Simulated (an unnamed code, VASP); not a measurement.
## BN in VASP and in the unnamed code

```
B N
1.0
     4.46420    0.00000    0.00000
     0.00000    4.46420    0.00000
     0.00000    0.00000    2.30960
B N
4 4
Direct
  0.17413 0.82587 0.50000
  0.32587 0.32587 0.00000
  0.67413 0.67413 0.00000
  0.82587 0.17413 0.50000
  0.81239 0.81239 0.50000
  0.31239 0.68761 0.00000
  0.68761 0.31239 0.00000
  0.18761 0.18761 0.50000
```

Alike in both runs: task single point; functional PBEsol; k mesh 6 × 6 × 10; occupations gaussian, width 0.05 eV; no spin polarisation.

|  | VASP | unnamed code |
| --- | --- | --- |
| version | VASP 6.6.1 | unnamed code |
| potentials or method | VASP PAW PBE potentials, release 64 (B, N) | scalar-relativistic, plane waves, PAW |
| plane-wave cutoff (eV) | 520 | 520 |
| valence electrons in the cell | 32 | 32 |

```tsv
	VASP	unnamed code	unnamed code less VASP
gap on the k mesh at the Fermi level (eV)	4.14	4.16	+0.016
least direct gap on the mesh (eV)	5.71	5.72	+0.013
rms of the force components (eV/Å)	0.612	0.592	-0.0203
```

VASP's potentials were made for PBE, not for PBEsol, and the unnamed code warns of the same on its side. Atom by atom the forces differ by 0.022 eV/Å (rms over components). The functional is the same, so the differences come from potentials, cutoffs and numerics.

How long it took:

|  | VASP | unnamed code |
| --- | --- | --- |
| wall time | not given | 6.5 s |
| run on | 1 core | 2 threads |
| processor | Intel Xeon Platinum 8375C (Ice Lake) | Arm Neoverse N1 |
| launch command | `mpirun -np 1 vasp_std > vasp.out` | `dft run input.yaml --threads 2 --pin off --max-ram 4096MiB --backend cpu --events-out ev --progress --plain --runs-dir out` |

Each run was timed once on a shared host, so it is rough. A run may also have computed things that aren't shown. The unnamed code was a development build.
